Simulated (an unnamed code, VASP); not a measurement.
# Two plane-wave programs on In4TeS

INCAR

```
PREC     = Accurate       # precision mode
ENCUT    = 600            # plane-wave cutoff, eV
EDIFF    = 1E-7           # SCF threshold, eV
ISMEAR   = 0              # smearing method
SIGMA    = 0.1            # smearing width, eV
LREAL    = F              # projectors in reciprocal space
LASPH    = T              # aspherical terms in the spheres
NELM     = 80             # most SCF steps
ALGO     = Normal         # electronic algorithm
ISIF     = 3              # what is computed and relaxed
LWAVE    = F              # write WAVECAR
LCHARG   = F              # write CHGCAR
GGA      = PE             # functional
IBRION   = 2              # ionic algorithm
NSW      = 90             # ionic steps
EDIFFG   = -0.04          # ionic threshold
```

File KPOINTS:

```
Automatic mesh
0
Gamma
  4 4 4
```

File POSCAR:

```
In4TeS
1.0
    4.8616618300      0.0000000000      0.0000000000
    0.0000000000      4.8616618300      0.0000000000
    0.0000000000      0.0000000000      6.7737650700
In Te S
4 1 1
Direct
    0.0000000000      0.5000000000      0.1828411200
    0.5000000000      0.0000000000      0.8171588800
    0.0000000000      0.5000000000      0.8171588800
    0.5000000000      0.0000000000      0.1828411200
    0.0000000000      0.0000000000      0.0000000000
    0.0000000000      0.0000000000      0.5000000000
```

Input for the unnamed code:

```yaml
crystal:
  lattice:
    - [4.86166183, 0.0, 0.0]
    - [0.0, 4.86166183, 0.0]
    - [0.0, 0.0, 6.77376507]
  atoms:
    - { symbol: In, position: [0.0, 0.5, 0.18284112] }
    - { symbol: In, position: [0.5, 0.0, 0.81715888] }
    - { symbol: In, position: [0.0, 0.5, 0.81715888] }
    - { symbol: In, position: [0.5, 0.0, 0.18284112] }
    - { symbol: Te, position: [0.0, 0.0, 0.0] }
    - { symbol: S, position: [0.0, 0.0, 0.5] }
basis:
  ecutwfc: 420
kpoints:
  mp_grid: { grid: [4, 4, 4] }
hamiltonian:
  xc: pbe
scf:
  occupations: { method: gaussian, width: 0.1 }
  lower_state_search: "off"
output:
  forces: true
  stress: true
  eigenvalues: true
relax:
  adjacent_minimum: "off"
  f_tol: 0.04
  max_steps: 70
  cell: { stress_tol: 0.4 }
```

Alike in both runs: task relaxation of cell and atoms; functional PBE; k mesh 4 × 4 × 4; occupations gaussian, width 0.1 eV; no spin polarisation.

|  | VASP | unnamed code |
| --- | --- | --- |
| version | VASP 6.6.1 | unnamed code |
| potentials or method | VASP PAW PBE potentials, release 64 (In_d, Te, S), cutoff 600 eV | scalar-relativistic, plane waves, PAW |
| valence electrons in the cell | 64 | 74 |

```csv
,VASP,unnamed code,unnamed code less VASP
"gap on the k mesh at the Fermi level, each at its own relaxed structure (eV)",none,none,-
relaxed volume (Å³/atom),31.53,31.63,+0.102
relaxed cell length with the largest relative difference (Å),8.555,8.523,-0.0319
```

A gap of «none» marks a metal or a gap that the smearing closes. VASP's potentials hold 64 valence electrons a cell and the unnamed code's 74, so a difference there can come from the potentials and not from the codes.

Spin-orbit coupling is off throughout. Noted on VASP's run: the volume moved by over 15 %.

How long it took:

- unnamed code: 254 s of wall time on 1 thread of an Intel Xeon at 2.5 GHz (Skylake/Cascade Lake), started by `dft run input.yaml --threads 1 --pin off --max-ram 2560MiB --backend cpu --events-out ev --progress --plain --runs-dir out`.

Each run was timed once on a host shared with other jobs, which can slow it. The unnamed code's time covers its whole relaxation, of 13 steps. The unnamed code was a development build. These times show the scale of the cost.
